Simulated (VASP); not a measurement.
# Si (Fd-3m) in VASP: further runs

Si is run at these levels: PBE; tasks: single point.

Everything below comes from runs of VASP 6.6.1. Logs are shortened: lines on timing, memory, paths and dates and some standing lists are left out, and cuts for length are marked.

**1. The cell of the first run**

Symmetry: Fd-3m, No. 227, cubic system. Conventional cell: a = 5.470 Å, b = 5.470 Å, c = 5.470 Å, α = 90.00°, β = 90.00°, γ = 90.00°. Within 3.1 Å of Si (site symmetry -43m) lie 4 Si at 2.37 Å.

**2. Single point, PBE**

The input, INCAR:

```
SYSTEM = Si
  ALGO = Normal
  EDIFF = 1E-6
  ENCUT = 500
  GGA = PE
  GGA_COMPAT = .FALSE.
  ISIF = 2
  ISMEAR = 0
  LASPH = .TRUE.
  LCHARG = .TRUE.
  LELF = .TRUE.
  LREAL = .FALSE.
  LVHAR = .TRUE.
  LWAVE = .FALSE.
  NBANDS = 11
  NELM = 120
  PREC = Accurate
  SIGMA = 0.02
```

The input, KPOINTS:

```
k-points
0
G
  10 10 10
  0 0 0
```

The input, POSCAR:

```
Si
1.0
    0.0000000000      2.7348307997      2.7348307997
    2.7348307997      0.0000000000      2.7348307997
    2.7348307997      2.7348307997      0.0000000000
Si
2
Direct
    0.0000000000      0.0000000000      0.0000000000
    0.2500000000      0.2500000000      0.2500000000
```

Potentials or basis: VASP PAW PBE potentials, release 64 (Si).

Command:

```sh
$ cat potpaw_PBE.64/Si/POTCAR > POTCAR
$ mpirun -np 1 vasp_std > vasp.out
```

OUTCAR:

```text
SYSTEM = Si
   EDIFF = 1E-6
   ENCUT = 500
   GGA = PE
   ISIF = 2
   ISMEAR = 0
   LASPH = .TRUE.
   LREAL = .FALSE.
   NELM = 120
   PREC = Accurate

 ion  position               nearest neighbor table
   1  0.000  0.000  0.000-   2 2.37   2 2.37   2 2.37   2 2.37
   2  0.250  0.250  0.250-   1 2.37   1 2.37   1 2.37   1 2.37

  LATTYP: Found a face centered cubic cell.
 ALAT       =     5.4696615994

  Lattice vectors:

 A1 = (   0.0000000000,   2.7348307997,   2.7348307997)
 A2 = (   2.7348307997,   0.0000000000,   2.7348307997)
 A3 = (   2.7348307997,   2.7348307997,   0.0000000000)

Analysis of symmetry for initial positions (statically):
=====================================================================
 Subroutine PRICEL returns:
 Original cell was already a primitive cell.

 Routine SETGRP: Setting up the symmetry group for a
 face centered cubic supercell.

 Subroutine GETGRP returns: Found 48 space group operations
 (whereof 24 operations were pure point group operations)
 out of a pool of 48 trial point group operations.

The static configuration has the point symmetry T_d .
 The point group associated with its full space group is O_h .

Analysis of symmetry for dynamics (positions and initial velocities):
=====================================================================
 Subroutine PRICEL returns:
 Original cell was already a primitive cell.

 Routine SETGRP: Setting up the symmetry group for a
 face centered cubic supercell.

 Subroutine GETGRP returns: Found 48 space group operations
 (whereof 24 operations were pure point group operations)
 out of a pool of 48 trial point group operations.

The dynamic configuration has the point symmetry T_d .
 The point group associated with its full space group is O_h .

 Subroutine INISYM returns: Found 48 space group operations
 (whereof 24 operations are pure point group operations),
 and found     1 'primitive' translations

----------------------------------------------------------------------------------------

                                     Primitive cell

  volume of cell :      40.9092

  direct lattice vectors                    reciprocal lattice vectors
     0.000000000  2.734830800  2.734830800    -0.182826667  0.182826667  0.182826667
     2.734830800  0.000000000  2.734830800     0.182826667 -0.182826667  0.182826667
     2.734830800  2.734830800  0.000000000     0.182826667  0.182826667 -0.182826667

  length of vectors
     3.867634808  3.867634808  3.867634808     0.316665076  0.316665076  0.316665076

  position of ions in fractional coordinates (direct lattice)
     0.000000000  0.000000000  0.000000000
     0.250000000  0.250000000  0.250000000

  ion indices of the primitive-cell ions
   primitive index   ion index
                 1           1
                 2           2

----------------------------------------------------------------------------------------

 KPOINTS: k-points

Automatic generation of k-mesh.
 Grid dimensions read from file:
 generate k-points for:   10   10   10

 Generating k-lattice:

  Cartesian coordinates                     Fractional coordinates (reciprocal lattice)
    -0.018282667  0.018282667  0.018282667     0.100000000  0.000000000  0.000000000
     0.018282667 -0.018282667  0.018282667     0.000000000  0.100000000  0.000000000
     0.018282667  0.018282667 -0.018282667     0.000000000  0.000000000  0.100000000

  Length of vectors
     0.031666508  0.031666508  0.031666508

  Shift w.r.t. Gamma in fractional coordinates (k-lattice)
     0.000000000  0.000000000  0.000000000

 Subroutine IBZKPT returns following result:
 ===========================================

 Found     47 irreducible k-points:

 Following reciprocal coordinates:
            Coordinates               Weight
  0.000000  0.000000  0.000000      1.000000
  0.100000  0.000000  0.000000      8.000000
  0.200000  0.000000  0.000000      8.000000
  0.300000  0.000000  0.000000      8.000000
  0.400000  0.000000  0.000000      8.000000
  0.500000  0.000000  0.000000      4.000000
[... 16 lines left out ...]
  0.300000  0.300000  0.000000      6.000000
  0.400000  0.300000  0.000000     24.000000
 [... further k-points ...]
   k-points           NKPTS =     47   k-points in BZ     NKDIM =     47   number of bands    NBANDS=     11
   number of dos      NEDOS =    301   number of ions     NIONS =      2
   total plane-waves  NPLWV =  21952
   dimension x,y,z NGX =    28 NGY =   28 NGZ =   28
   dimension x,y,z NGXF=    56 NGYF=   56 NGZF=   56
   ions per type =               2
   NGX,Y,Z   is equivalent  to a cutoff of  12.04, 12.04, 12.04 a.u.
   NGXF,Y,Z  is equivalent  to a cutoff of  24.07, 24.07, 24.07 a.u.
 SYSTEM =  Si
   PREC   = accura    normal or accurate (medium, high low for compatibility)
   ISTART =      0    job   : 0-new  1-cont  2-samecut
   ICHARG =      2    charge: 1-file 2-atom 10-const
   ISPIN  =      1    spin polarized calculation?
   LNONCOLLINEAR =      F non collinear calculations
   LSORBIT =      F    spin-orbit coupling
   LASPH  =      T    aspherical Exc in radial PAW
   ENCUT  =  500.0 eV  36.75 Ry    6.06 a.u.   7.05  7.05  7.05*2*pi/ulx,y,z
   NELM   =    120;   NELMIN=  2; NELMDL= -5     # of ELM steps
   EDIFF  = 0.1E-05   stopping-criterion for ELM
   LREAL  =      F    real-space projection
   EDIFFG = 0.1E-04   stopping-criterion for IOM
   NSW    =      0    number of steps for IOM
   IBRION =     -1    ionic relax: 0-MD 1-quasi-New 2-CG
   NFREE  =      0    steps in history (QN), initial steepest desc. (CG)
   ISIF   =      2    stress and relaxation
   ISYM   =      2    0-nonsym 1-usesym 2-fastsym
   POTIM  = 0.5000    time-step for ionic-motion
   TEBEG  =    0.0;   TEEND  =   0.0 temperature during run
   PSTRESS=    0.0 pullay stress
   NELECT =       8.0000    total number of electrons
   NUPDOWN=      -1.0000    fix difference up-down
   EMIN   =  10.00;   EMAX   =-10.00  energy-range for DOS
   EFERMI =   0.00;   METHOD = LEGACY
   ISMEAR =     0;   SIGMA  =   0.02  broadening in eV -4-tet -1-fermi 0-gaus
   EFERMI_NEDOS =   21; number of points for ismear=-14 and -15
   IALGO  =     38    algorithm
   IMIX   =      4    mixing-type and parameters
     AMIX     =   0.40;   BMIX     =  1.00
     AMIX_MAG =   1.60;   BMIX_MAG =  1.00
  volume/ion in A,a.u.               =      20.45       138.03
  Fermi-wavevector in a.u.,A,eV,Ry     =   0.950235  1.795684 12.285334  0.902947
  Thomas-Fermi vector in A             =   2.078593
   LORBIT       =      0    0 simple, 1 ext, 2 COOP (PROOUT), +10 PAW based schemes
   GGA     = PE    functional components
   LHFCALC =     F    Hartree Fock is set to
   AEXX    =    0.0000 exact exchange contribution
   IVDW    =     0    specifies the selected vdW correction
   LEPSILON=     F    determine dielectric tensor
   LRPA    =     F    only Hartree local field effects (RPA)
 non-spin polarized calculation
 Gauss-broadening in eV      SIGMA  =   0.02
  energy-cutoff  :      500.00
  volume of cell :       40.91
 maximum number of plane-waves:      1056
   NGX = 15   NGY = 15   NGZ = 15

 number of electron       8.0000000 magnetization

 Free energy of the ion-electron system (eV)
  ---------------------------------------------------
  ext. energy  EPLUGINS =         0.00000000
  ---------------------------------------------------
  free energy    TOTEN  =       -10.84918612 eV

  energy without entropy =      -10.84918612  energy(sigma->0) =      -10.84918612

 E-fermi :   5.7108     XC(G=0):  -9.3254

 val. band max:        5.6108904613   @ k =   0.0000   0.0000   0.0000
 cond. band min:       6.2296154764   @ k =   0.4000   0.4000   0.0000
 fundamental gap:      0.6187250152
 Fermi energy:         5.7108190375

 k-point     1 :       0.0000    0.0000    0.0000
  band No.  band energies     occupation
      1      -6.2003      2.00000
      2       5.6109      2.00000
      3       5.6109      2.00000
      4       5.6109      2.00000
      5       8.1677      0.00000
      6       8.1677      0.00000
      7       8.1677      0.00000
      8       8.7389      0.00000
      9      13.3199      0.00000
     10      13.3199      0.00000
     11      13.4861      0.00000

 k-point     2 :       0.1000    0.0000    0.0000
  band No.  band energies     occupation
      1      -6.0718      2.00000
      2       4.4689      2.00000
      3       5.4172      2.00000
      4       5.4172      2.00000
      5       8.1323      0.00000
      6       8.4533      0.00000
      7       8.4533      0.00000
      8       9.7103      0.00000
      9      12.9703      0.00000
     10      12.9703      0.00000
     11      14.0156      0.00000

 k-point     3 :       0.2000    0.0000    0.0000
  band No.  band energies     occupation
      1      -5.6925      2.00000
      2       2.6296      2.00000
      3       5.0437      2.00000
      4       5.0437      2.00000
      5       7.7617      0.00000
      6       8.9550      0.00000
      7       8.9550      0.00000
      8      11.4851      0.00000
      9      12.6597      0.00000
     10      12.6597      0.00000
     11      14.6848      0.00000

 k-point     4 :       0.3000    0.0000    0.0000
  band No.  band energies     occupation
      1      -5.0895      2.00000
      2       0.8723      2.00000
      3       4.7137      2.00000
      4       4.7137      2.00000
      5       7.3980      0.00000
      6       9.1358      0.00000
      7       9.1358      0.00000
      8      13.1078      0.00000
      9      13.1849      0.00000
     10      13.1849      0.00000
     11      14.4313      0.00000

 k-point     5 :       0.4000    0.0000    0.0000
  band No.  band energies     occupation
      1      -4.3601      2.00000
      2      -0.5753      2.00000
      3       4.5039      2.00000
      4       4.5039      2.00000
      5       7.1581      0.00000
      6       9.0317      0.00000
      7       9.0317      0.00000
      8      13.4149      0.00000
      9      14.5464      0.00000
     10      14.5464      0.00000
     11      15.5192      0.00000
[... 211 lines left out ...]
 k-point    21 :      -0.3000    0.2000    0.0000
  band No.  band energies     occupation
      1      -4.1750      2.00000
      2      -0.0477      2.00000
      3       2.2286      2.00000
      4       4.3204      2.00000
      5       8.0509      0.00000
      6      10.1148      0.00000
      7      10.1713      0.00000
      8      12.2260      0.00000
      9      12.4233      0.00000
     10      15.0606      0.00000
     11      17.4299      0.00000

 k-point    22 :      -0.2000    0.2000    0.0000
  band No.  band energies     occupation
      1      -4.8773      2.00000
      2       1.1650      2.00000
      3       2.6792      2.00000
      4       4.7802      2.00000
      5       8.4607      0.00000
      6       9.5759      0.00000
      7       9.8794      0.00000
      8      11.2656      0.00000
      9      11.7429      0.00000
     10      16.2104      0.00000
     11      16.2307      0.00000

 k-point    23 :       0.3000    0.3000    0.0000
  band No.  band energies     occupation
      1      -4.6796      2.00000
      2       1.2070      2.00000
      3       3.4298      2.00000
      4       3.4298      2.00000
      5       6.5010      0.00000
      6       8.0477      0.00000
      7      12.1802      0.00000
      8      12.1802      0.00000
      9      14.5131      0.00000
     10      15.0334      0.00000
     11      17.9251      0.00000

 k-point    24 :       0.4000    0.3000    0.0000
  band No.  band energies     occupation
      1      -4.0786      2.00000
      2       0.2189      2.00000
      3       2.8190      2.00000
      4       3.2283      2.00000
      5       6.6884      0.00000
      6       7.8771      0.00000
      7      12.4637      0.00000
      8      12.6048      0.00000
      9      16.0186      0.00000
     10      16.1465      0.00000
     11      17.6284      0.00000

 [... further k-points ...]
[... 5 lines left out ...]
  --------------------------------------------------------------------------------------
  -------------------------------------------------------------------------------------
  Total       -0.0125116     -0.0125116     -0.0125116      0.0000000      0.0000000      0.0000000
  in kB       -0.4900055     -0.4900055     -0.4900055      0.0000000      0.0000000      0.0000000
  external PRESSURE =      -0.4900055 kB  Pullay stress =       0.0000000 kB

 VOLUME and BASIS-vectors are now :
 -----------------------------------------------------------------------------
  energy-cutoff  :      500.00
  volume of cell :       40.91
      direct lattice vectors                 reciprocal lattice vectors
     0.000000000  2.734830800  2.734830800    -0.182826667  0.182826667  0.182826667
     2.734830800  0.000000000  2.734830800     0.182826667 -0.182826667  0.182826667
     2.734830800  2.734830800  0.000000000     0.182826667  0.182826667 -0.182826667

 POSITION                                       TOTAL-FORCE (eV/Angst)
 -----------------------------------------------------------------------------------
      0.00000      0.00000      0.00000        -0.000000     -0.000000     -0.000000
      1.36742      1.36742      1.36742         0.000000      0.000000      0.000000
 -----------------------------------------------------------------------------------
    total drift:                                0.000000      0.000000     -0.000000

  FREE ENERGIE OF THE ION-ELECTRON SYSTEM (eV)
  ---------------------------------------------------
  free  energy   TOTEN  =       -10.8491861245 eV

  energy  without entropy=      -10.8491861245  energy(sigma->0) =      -10.84918612
```

Run time: 5.5 s. Hardware: 1 thread of Intel Xeon 8481C, shared host; peak memory 0.15 GiB.

Results:

* Free energy: -10.8492 eV
* Pressure: 0.0 GPa
* Band gap on the k mesh: 0.62 eV (least direct gap 2.56 eV)

A k mesh can miss the band edges.

**3. Single point, PBE**

The input, INCAR:

```
SYSTEM = Si
PREC = Accurate
ENCUT = 500
EDIFF = 1E-6
ISMEAR = 0
SIGMA = 0.02
LREAL = .False.
LASPH = .True.
NELM = 120
ALGO = Normal
ISIF = 2
LWAVE = .False.
LCHARG = .False.
GGA = PE
NBANDS = 11
GGA_COMPAT = .False.
```

The input, KPOINTS:

```
Automatic mesh
0
Gamma
  8 8 8
  0 0 0
```

POSCAR is that of step 2.

Potentials or basis: VASP PAW PBE potentials, release 64 (Si).

Command:

```sh
$ cat potpaw_PBE.64/Si/POTCAR > POTCAR
$ mpirun -np 1 vasp_std > vasp.out
```

It took 9.4 s on 1 thread of Intel Xeon 8481C, shared host; peak memory 0.15 GiB.

The run converged. Its results:

```yaml
Free_energy: -10.8461 eV
Pressure: 0.0 GPa
Band_gap_on_the_k_mesh: 0.65 eV (least direct gap 2.56 eV)
```

Levels at points of the mesh, in eV from the valence-band top:
```
           k point  band 1  band 2  band 3  band 4  band 5  band 6  band 7  band 8  band 9
(0.00, 0.00, 0.00)  -11.81    0.00    0.00    0.00    2.56    2.56    2.56    3.13    7.71
(0.50, 0.00, 0.00)   -9.53   -6.87   -1.18   -1.18    1.46    3.35    3.35    7.70   10.49
(0.50, 0.50, 0.00)   -7.74   -7.74   -2.79   -2.79    0.75    0.75    9.93    9.93   10.91
```

A k mesh can miss the band edges.
